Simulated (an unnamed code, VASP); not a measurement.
**Hf2Si: VASP beside the unnamed code**

```xyz
6
Lattice="-3.4624 3.4624 2.3185 3.4624 -3.4624 2.3185 3.4624 3.4624 -2.3185" Properties=species:S:1:pos:R:3 pbc="T T T"
Hf    1.0841    2.3783    2.3185
Hf    2.3783   -1.0841    2.3185
Hf    2.3783    1.0841    0.0000
Hf    1.0841    4.5465    0.0000
Si    0.0000    0.0000    3.4778
Si    0.0000    0.0000    1.1593
```

Alike in both runs: task single point; functional r2SCAN; k mesh 14 × 14 × 14; occupations gaussian, width 0.15 eV; no spin polarisation.

```csv
,VASP,unnamed code
version,VASP 6.6.1,unnamed code
potentials or method,"VASP PAW PBE potentials, release 64 (Hf_pv, Si)","scalar-relativistic, plane waves, PAW"
plane-wave cutoff (eV),520,500
valence electrons in the cell,48,112
```

|  | VASP | unnamed code | unnamed code less VASP |
| --- | --- | --- | --- |
| gap on the k mesh at the Fermi level (eV) | none | none | - |
| pressure (GPa) | 1.9 | 2.5 | +0.59 |
| traceless stress, the component that is largest in VASP (GPa) | 24.57 | 24.60 | +0.031 |
| rms of the force components (eV/Å) | 0.190 | 0.182 | -0.0076 |

VASP's potentials were made for PBE, not for r2SCAN. Atom by atom the forces differ by 0.008 eV/Å (rms over components). A gap of «none» marks a metal or a gap that the smearing closes. With one functional, cell and mesh, what is left measures potentials, basis and numerics. VASP's potentials hold 48 valence electrons a cell and the unnamed code's 112, so a difference there can come from the potentials and not from the codes.

Neither program's run includes spin-orbit coupling.

Cost of the runs:

- unnamed code: 93 s of wall time on 1 thread of an AMD EPYC 9R45 (Zen 5), started by `dft run input.yaml --threads 1 --pin off --max-ram 2560MiB --backend cpu --events-out ev --progress --plain --runs-dir out`.

Each time is that of a single run on a shared host, so it is rough. A time includes anything else that the run computed. The unnamed code was a development build.
